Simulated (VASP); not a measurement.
**Sr: electric field gradients with PBE**

Sr:

```xyz
2
Lattice="0.0000 4.8456 4.7370 4.8456 0.0000 4.7370 4.8456 4.8456 0.0000" Properties=species:S:1:pos:R:3 pbc="T T T"
Sr    0.0000    0.0000    0.0000
Sr    2.4228    2.4228    2.3685
```

This cell differs from its parent crystal: z stretched by -1.5 % at fixed volume.

```json
{
 "Program": "VASP 6.6.1",
 "Task": "electric field gradients",
 "Functional": "PBE",
 "Potentials or basis": "VASP PAW PBE potentials, release 64 (Sr_sv)",
 "Cutoff": "520 eV",
 "k mesh": "11 × 11 × 11",
 "Occupations": "fermi-dirac, width 0.08 eV",
 "Spin": "no spin polarisation",
 "Dipole correction": "no",
 "Further INCAR settings": "ALGO = Normal; EDIFF = 1e-08; NBANDS = 17"
}
```

* Pressure: 0.0 GPa
* Band gap on the k mesh: zero (bands 10 and 11 overlap by 0.73 eV)
* Largest electric field gradient by atom: Sr +1.3 V/Å²

Levels at points of the mesh, in eV from the Fermi level:
```tsv
k point	band 6	band 7	band 8	band 9	band 10	band 11	band 12	band 13	band 14	band 15
(0.00, 0.00, 0.00)	-19.57	-19.57	-19.57	-2.66	0.64	0.64	0.64	0.84	0.91	1.36
```

Electric field gradients, principal values (V/Å²):
```tsv
atom	least	middle	greatest (by size)
1 Sr	-0.661	-0.661	1.321
2 Sr	-0.661	-0.661	1.321
```

It took 17 min on 1 thread of Intel Xeon 8481C, with other jobs on the host, peak memory 0.64 GiB.

Caveat: without QUAD_EFG the Cq values of the log hold for a quadrupole moment of 1 mb, not for the nuclei.
